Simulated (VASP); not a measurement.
# ZrSeS (P3m1) in VASP: further runs

ZrSeS is run at these levels: LDA; tasks: single point.

Everything below comes from runs of VASP 6.6.1. Logs are shortened: lines on timing, memory, paths and dates and some standing lists are left out, and cuts for length are marked.

## Step 1: The cell of the first run

Symmetry: P3m1, No. 156, trigonal system. Conventional cell: a = 3.750 Å, b = 3.750 Å, c = 6.235 Å, α = 90.00°, β = 90.00°, γ = 120.00°. Zr (site symmetry 3m) has 3 S at 2.57 Å and 3 Se at 2.70 Å within 3.4 Å. Within 3.6 Å of Se (site symmetry 3m) lie 3 Zr at 2.70 Å. Within 3.4 Å of S (site symmetry 3m) lie 3 Zr at 2.57 Å.

## Step 2: Single point, LDA

File INCAR:

```
SYSTEM = ZrSeS
PREC = Accurate ; ENCUT = 500
EDIFF = 1E-6 ; ISMEAR = 0
SIGMA = 0.01 ; LREAL = .False.
LASPH = .True. ; NELM = 120
ALGO = Normal ; ISIF = 2
LWAVE = .False. ; LCHARG = .False.
GGA = CA ; NBANDS = 19
GGA_COMPAT = .False.
```

File KPOINTS:

```
regular mesh
0
Gamma
  6 6 3
  0 0 0
```

File POSCAR:

```
ZrSeS
1.0
    3.7500200000      0.0000000000      0.0000000000
   -1.8750100000      3.2476200000      0.0000000000
    0.0000000000      0.0000000000      6.2348200000
Zr Se S
1 1 1
Direct
    0.6666666667      0.3333333333      0.0125100000
    0.3333333333      0.6666666667      0.7533800000
    0.0000000000      0.0000000000      0.2341100000
```

Potentials or basis: VASP PAW LDA potentials, release 64 (Zr_sv, Se, S).

On the command line:

```sh
> cat potpaw_LDA.64/Zr_sv/POTCAR potpaw_LDA.64/Se/POTCAR potpaw_LDA.64/S/POTCAR > POTCAR
> mpirun -np 1 vasp_std > vasp.out
```

OUTCAR:

```text
SYSTEM = ZrSeS
   PREC = Accurate
   ENCUT = 500
   EDIFF = 1E-6
   ISMEAR = 0
   LREAL = .False.
   LASPH = .True.
   NELM = 120
   ISIF = 2
   GGA = CA

 ion  position               nearest neighbor table
   1  0.667  0.333  0.013-   3 2.57   3 2.57   3 2.57   2 2.70   2 2.70   2 2.70
   2  0.333  0.667  0.753-   1 2.70   1 2.70   1 2.70
   3  0.000  0.000  0.234-   1 2.57   1 2.57   1 2.57

  LATTYP: Found a hexagonal cell.
 ALAT       =     3.7500200000
 C/A-ratio  =     1.6626097994

  Lattice vectors:

 A1 = (   3.7500200000,   0.0000000000,   0.0000000000)
 A2 = (  -1.8750100000,   3.2476200000,   0.0000000000)
 A3 = (   0.0000000000,   0.0000000000,   6.2348200000)

Analysis of symmetry for initial positions (statically):
=====================================================================
 Subroutine PRICEL returns:
 Original cell was already a primitive cell.

 Routine SETGRP: Setting up the symmetry group for a
 hexagonal supercell.

 Subroutine GETGRP returns: Found  6 space group operations
 (whereof  6 operations were pure point group operations)
 out of a pool of 24 trial point group operations.

The static configuration has the point symmetry C_3v.

Analysis of symmetry for dynamics (positions and initial velocities):
=====================================================================
 Subroutine PRICEL returns:
 Original cell was already a primitive cell.

 Routine SETGRP: Setting up the symmetry group for a
 hexagonal supercell.

 Subroutine GETGRP returns: Found  6 space group operations
 (whereof  6 operations were pure point group operations)
 out of a pool of 24 trial point group operations.

The dynamic configuration has the point symmetry C_3v.

 Subroutine INISYM returns: Found  6 space group operations
 (whereof  6 operations are pure point group operations),
 and found     1 'primitive' translations

----------------------------------------------------------------------------------------

                                     Primitive cell

  volume of cell :      75.9316

  direct lattice vectors                    reciprocal lattice vectors
     3.750020000  0.000000000  0.000000000     0.266665244  0.153958899  0.000000000
    -1.875010000  3.247620000  0.000000000     0.000000000  0.307917798  0.000000000
     0.000000000  0.000000000  6.234820000     0.000000000  0.000000000  0.160389554

  length of vectors
     3.750020000  3.750026422  6.234820000     0.307918326  0.307917798  0.160389554

  position of ions in fractional coordinates (direct lattice)
     0.666666667  0.333333333  0.012510000
     0.333333333  0.666666667  0.753380000
     0.000000000  0.000000000  0.234110000

  ion indices of the primitive-cell ions
   primitive index   ion index
                 1           1
                 2           2
                 3           3

----------------------------------------------------------------------------------------

 KPOINTS: regular mesh

Automatic generation of k-mesh.
 Grid dimensions read from file:
 generate k-points for:    6    6    3

 Generating k-lattice:

  Cartesian coordinates                     Fractional coordinates (reciprocal lattice)
     0.044444207  0.025659817  0.000000000     0.166666667  0.000000000  0.000000000
     0.000000000  0.051319633  0.000000000     0.000000000  0.166666667  0.000000000
     0.000000000  0.000000000  0.053463185     0.000000000  0.000000000  0.333333333

  Length of vectors
     0.051319721  0.051319633  0.053463185

  Shift w.r.t. Gamma in fractional coordinates (k-lattice)
     0.000000000  0.000000000  0.000000000

 Subroutine IBZKPT returns following result:
 ===========================================

 Found     17 irreducible k-points:

 Following reciprocal coordinates:
            Coordinates               Weight
  0.000000  0.000000  0.000000      1.000000
  0.166667 -0.000000  0.000000      6.000000
  0.333333 -0.000000  0.000000      6.000000
  0.500000  0.000000  0.000000      3.000000
  0.166667  0.166667  0.000000      6.000000
  0.333333  0.166667  0.000000     12.000000
[... 9 lines left out ...]
 -0.166667  0.500000  0.333333     12.000000
  0.333333  0.333333  0.333333      4.000000
   k-points           NKPTS =     17   k-points in BZ     NKDIM =     17   number of bands    NBANDS=     19
   number of dos      NEDOS =    301   number of ions     NIONS =      3
   total plane-waves  NPLWV =  37632
   dimension x,y,z NGX =    28 NGY =   28 NGZ =   48
   dimension x,y,z NGXF=    56 NGYF=   56 NGZF=   96
   ions per type =               1   1   1
   NGX,Y,Z   is equivalent  to a cutoff of  12.41, 12.41, 12.80 a.u.
   NGXF,Y,Z  is equivalent  to a cutoff of  24.83, 24.83, 25.60 a.u.
 SYSTEM =  ZrSeS
   PREC   = accura    normal or accurate (medium, high low for compatibility)
   ISTART =      0    job   : 0-new  1-cont  2-samecut
   ICHARG =      2    charge: 1-file 2-atom 10-const
   ISPIN  =      1    spin polarized calculation?
   LNONCOLLINEAR =      F non collinear calculations
   LSORBIT =      F    spin-orbit coupling
   LASPH  =      T    aspherical Exc in radial PAW
   ENCUT  =  500.0 eV  36.75 Ry    6.06 a.u.   6.84  6.84 11.37*2*pi/ulx,y,z
   NELM   =    120;   NELMIN=  2; NELMDL= -5     # of ELM steps
   EDIFF  = 0.1E-05   stopping-criterion for ELM
   LREAL  =      F    real-space projection
   EDIFFG = 0.1E-04   stopping-criterion for IOM
   NSW    =      0    number of steps for IOM
   IBRION =     -1    ionic relax: 0-MD 1-quasi-New 2-CG
   NFREE  =      0    steps in history (QN), initial steepest desc. (CG)
   ISIF   =      2    stress and relaxation
   ISYM   =      2    0-nonsym 1-usesym 2-fastsym
   POTIM  = 0.5000    time-step for ionic-motion
   TEBEG  =    0.0;   TEEND  =   0.0 temperature during run
   PSTRESS=    0.0 pullay stress
   NELECT =      24.0000    total number of electrons
   NUPDOWN=      -1.0000    fix difference up-down
   EMIN   =  10.00;   EMAX   =-10.00  energy-range for DOS
   EFERMI =   0.00;   METHOD = LEGACY
   ISMEAR =     0;   SIGMA  =   0.01  broadening in eV -4-tet -1-fermi 0-gaus
   EFERMI_NEDOS =   21; number of points for ismear=-14 and -15
   IALGO  =     38    algorithm
   IMIX   =      4    mixing-type and parameters
     AMIX     =   0.40;   BMIX     =  1.00
     AMIX_MAG =   1.60;   BMIX_MAG =  1.00
  volume/ion in A,a.u.               =      25.31       170.80
  Fermi-wavevector in a.u.,A,eV,Ry     =   1.115161  2.107349 16.919996  1.243585
  Thomas-Fermi vector in A             =   2.251763
   LORBIT       =      0    0 simple, 1 ext, 2 COOP (PROOUT), +10 PAW based schemes
   GGA     = CA    functional components
   LHFCALC =     F    Hartree Fock is set to
   AEXX    =    0.0000 exact exchange contribution
   IVDW    =     0    specifies the selected vdW correction
   LEPSILON=     F    determine dielectric tensor
   LRPA    =     F    only Hartree local field effects (RPA)
 non-spin polarized calculation
 Gauss-broadening in eV      SIGMA  =   0.01
  energy-cutoff  :      500.00
  volume of cell :       75.93
 maximum number of plane-waves:      1943
   NGX = 13   NGY = 13   NGZ = 23

 number of electron      24.0000000 magnetization

 Free energy of the ion-electron system (eV)
  ---------------------------------------------------
  ext. energy  EPLUGINS =         0.00000000
  ---------------------------------------------------
  free energy    TOTEN  =       -22.42242643 eV

  energy without entropy =      -22.42242643  energy(sigma->0) =      -22.42242643

 E-fermi :   3.9779     XC(G=0):  -9.6118

 val. band max:        3.9190808737   @ k =   0.0000   0.0000   0.0000
 cond. band min:       4.5484218619   @ k =   0.5000   0.0000   0.3333
 fundamental gap:      0.6293409881
 Fermi energy:         3.9779161935

 k-point     1 :       0.0000    0.0000    0.0000
  band No.  band energies     occupation
      1     -45.1075      2.00000
      2     -23.3115      2.00000
      3     -23.1887      2.00000
      4     -23.1887      2.00000
      5      -8.9745      2.00000
      6      -7.7123      2.00000
[... 11 lines left out ...]
     18       8.6438      0.00000
     19       9.3145      0.00000

 k-point     2 :       0.1667   -0.0000    0.0000
  band No.  band energies     occupation
      1     -45.1039      2.00000
      2     -23.2997      2.00000
      3     -23.2430      2.00000
      4     -23.2004      2.00000
      5      -8.7226      2.00000
      6      -7.7478      2.00000
[... 11 lines left out ...]
     18       9.8649      0.00000
     19      10.8818      0.00000

 k-point     3 :       0.3333   -0.0000    0.0000
  band No.  band energies     occupation
      1     -45.0966      2.00000
      2     -23.3505      2.00000
      3     -23.2748      2.00000
      4     -23.2237      2.00000
      5      -8.1950      2.00000
      6      -7.7858      2.00000
[... 11 lines left out ...]
     18      10.6856      0.00000
     19      11.3388      0.00000

 k-point     4 :       0.5000    0.0000    0.0000
  band No.  band energies     occupation
      1     -45.0929      2.00000
      2     -23.4027      2.00000
      3     -23.2628      2.00000
      4     -23.2353      2.00000
      5      -8.0211      2.00000
      6      -7.6717      2.00000
[... 11 lines left out ...]
     18      10.0207      0.00000
     19      11.1263      0.00000

 k-point     5 :       0.1667    0.1667    0.0000
  band No.  band energies     occupation
      1     -45.0984      2.00000
      2     -23.3132      2.00000
      3     -23.2818      2.00000
      4     -23.2281      2.00000
      5      -8.3167      2.00000
      6      -7.7961      2.00000
[... 11 lines left out ...]
     18      11.2416      0.00000
     19      12.3206      0.00000

 k-point     6 :       0.3333    0.1667    0.0000
  band No.  band energies     occupation
      1     -45.0929      2.00000
      2     -23.3746      2.00000
      3     -23.2666      2.00000
      4     -23.2605      2.00000
      5      -7.9413      2.00000
      6      -7.7569      2.00000
[... 11 lines left out ...]
     18      11.0529      0.00000
     19      11.5709      0.00000

 k-point     7 :       0.3333    0.3333    0.0000
  band No.  band energies     occupation
      1     -45.0911      2.00000
      2     -23.3396      2.00000
      3     -23.3315      2.00000
      4     -23.2574      2.00000
      5      -7.7971      2.00000
      6      -7.7509      2.00000
[... 11 lines left out ...]
     18      10.8054      0.00000
     19      12.9417      0.00000

 k-point     8 :       0.0000    0.0000    0.3333
  band No.  band energies     occupation
      1     -45.1075      2.00000
      2     -23.3117      2.00000
      3     -23.1887      2.00000
      4     -23.1887      2.00000
      5      -8.8433      2.00000
      6      -7.9111      2.00000
[... 102 lines left out ...]
 k-point    13 :       0.5000    0.0000    0.3333
  band No.  band energies     occupation
      1     -45.0929      2.00000
      2     -23.4026      2.00000
      3     -23.2629      2.00000
      4     -23.2353      2.00000
      5      -8.0712      2.00000
      6      -7.6093      2.00000
[... 11 lines left out ...]
     18       9.6992      0.00000
     19      10.4501      0.00000

 k-point    14 :       0.1667    0.1667    0.3333
  band No.  band energies     occupation
      1     -45.0984      2.00000
      2     -23.3132      2.00000
      3     -23.2819      2.00000
      4     -23.2281      2.00000
      5      -8.2186      2.00000
      6      -7.9067      2.00000
[... 11 lines left out ...]
     18      11.4329      0.00000
     19      12.0410      0.00000

 k-point    15 :       0.3333    0.1667    0.3333
  band No.  band energies     occupation
      1     -45.0929      2.00000
      2     -23.3746      2.00000
      3     -23.2666      2.00000
      4     -23.2606      2.00000
      5      -7.9423      2.00000
      6      -7.7550      2.00000
[... 11 lines left out ...]
     18      10.3878      0.00000
     19      11.5642      0.00000

 k-point    16 :      -0.1667    0.5000    0.3333
  band No.  band energies     occupation
      1     -45.0929      2.00000
      2     -23.3746      2.00000
      3     -23.2666      2.00000
      4     -23.2606      2.00000
      5      -7.9911      2.00000
      6      -7.6998      2.00000
[... 11 lines left out ...]
     18      10.5563      0.00000
     19      11.2293      0.00000

 k-point    17 :       0.3333    0.3333    0.3333
  band No.  band energies     occupation
      1     -45.0911      2.00000
      2     -23.3396      2.00000
      3     -23.3314      2.00000
      4     -23.2575      2.00000
      5      -7.7981      2.00000
      6      -7.7525      2.00000
[... 11 lines left out ...]
     18      11.3287      0.00000
     19      11.8806      0.00000

------------------------ aborting loop because EDIFF is reached ----------------------------------------

  FORCE on cell =-STRESS in cart. coord.  units (eV):
  Direction    XX          YY          ZZ          XY          YZ          ZX
  --------------------------------------------------------------------------------------
  -------------------------------------------------------------------------------------
  Total       -2.2003787     -2.2003888     -1.5550623      0.0000000      0.0000000     -0.0000000
  in kB      -46.4285698    -46.4287818    -32.8122234      0.0000000      0.0000000     -0.0000000
  external PRESSURE =     -41.8898584 kB  Pullay stress =       0.0000000 kB

 VOLUME and BASIS-vectors are now :
 -----------------------------------------------------------------------------
  energy-cutoff  :      500.00
  volume of cell :       75.93
      direct lattice vectors                 reciprocal lattice vectors
     3.750020000  0.000000000  0.000000000     0.266665244  0.153958899  0.000000000
    -1.875010000  3.247620000  0.000000000     0.000000000  0.307917798  0.000000000
     0.000000000  0.000000000  6.234820000     0.000000000  0.000000000  0.160389554

 POSITION                                       TOTAL-FORCE (eV/Angst)
 -----------------------------------------------------------------------------------
      1.87501      1.08254      0.07800         0.000000      0.000000      0.084957
     -0.00000      2.16508      4.69719        -0.000000      0.000000      0.234590
      0.00000      0.00000      1.45963        -0.000000     -0.000000     -0.319547
 -----------------------------------------------------------------------------------
    total drift:                               -0.000000     -0.000019      0.000241

  FREE ENERGIE OF THE ION-ELECTRON SYSTEM (eV)
  ---------------------------------------------------
  free  energy   TOTEN  =       -22.4224264271 eV

  energy  without entropy=      -22.4224264271  energy(sigma->0) =      -22.42242643
```

It took 40 s on 1 thread of AMD EPYC 7R13, shared host; peak memory 0.14 GiB.

Results:

| Property | Result |
| --- | --- |
| Free energy | -22.4224 eV |
| Pressure | -4.2 GPa |
| Largest force | 0.320 eV/Å |
| Band gap on the k mesh | 0.63 eV, indirect (least direct gap 1.16 eV) |

Forces on the atoms (eV/Å):
```
Zr   0.000  0.000  0.085
Se   0.000  0.000  0.235
S    0.000  0.000 -0.320
```

A k mesh can miss the band edges. As with any semilocal functional, this LDA gap is likely too small.

## Step 3: Single point, LDA

File INCAR:

```
SYSTEM = ZrSeS
ALGO = Normal ; EDIFF = 1E-6
ENCUT = 500 ; GGA_COMPAT = .FALSE.
ISIF = 2 ; ISMEAR = 0
LASPH = .TRUE. ; LCHARG = .FALSE.
LREAL = .FALSE. ; LWAVE = .FALSE.
NBANDS = 19 ; NELM = 120
PREC = Accurate ; SIGMA = 0.01
```

File KPOINTS:

```
k-points
0
G
  6 6 3
  0 0 0
```

POSCAR is that of step 2.

Potentials or basis: VASP PAW LDA potentials, release 64 (Zr_sv, Se, S).

On the command line:

```sh
> cat potpaw_LDA.64/Zr_sv/POTCAR potpaw_LDA.64/Se/POTCAR potpaw_LDA.64/S/POTCAR > POTCAR
> mpirun -np 1 vasp_std > vasp.out
```

Wall time 38 s (1 thread of AMD EPYC 7R13, shared host); peak memory 0.14 GiB.

It converged, with:

| Property | Result |
| --- | --- |
| Free energy | -22.4224 eV |
| Pressure | -4.2 GPa |
| Largest force | 0.320 eV/Å |
| Band gap on the k mesh | 0.63 eV, indirect (least direct gap 1.16 eV) |

Forces on the atoms (eV/Å):
```
Zr   0.000  0.000  0.085
Se   0.000  0.000  0.235
S    0.000  0.000 -0.320
```

Stress tensor (GPa, compression positive):
```
-4.64  0.00  0.00
 0.00 -4.64  0.00
 0.00  0.00 -3.28
```

Levels at points of the mesh, in eV from the valence-band top:
| k point | band 10 | band 11 | band 12 | band 13 | band 14 | band 15 |
| --- | --- | --- | --- | --- | --- | --- |
| (0.00, 0.00, 0.00) | -0.22 | 0.00 | 0.00 | 1.16 | 1.16 | 1.85 |
| (0.50, 0.00, 0.00) | -2.63 | -1.87 | -1.17 | 0.74 | 2.70 | 2.98 |
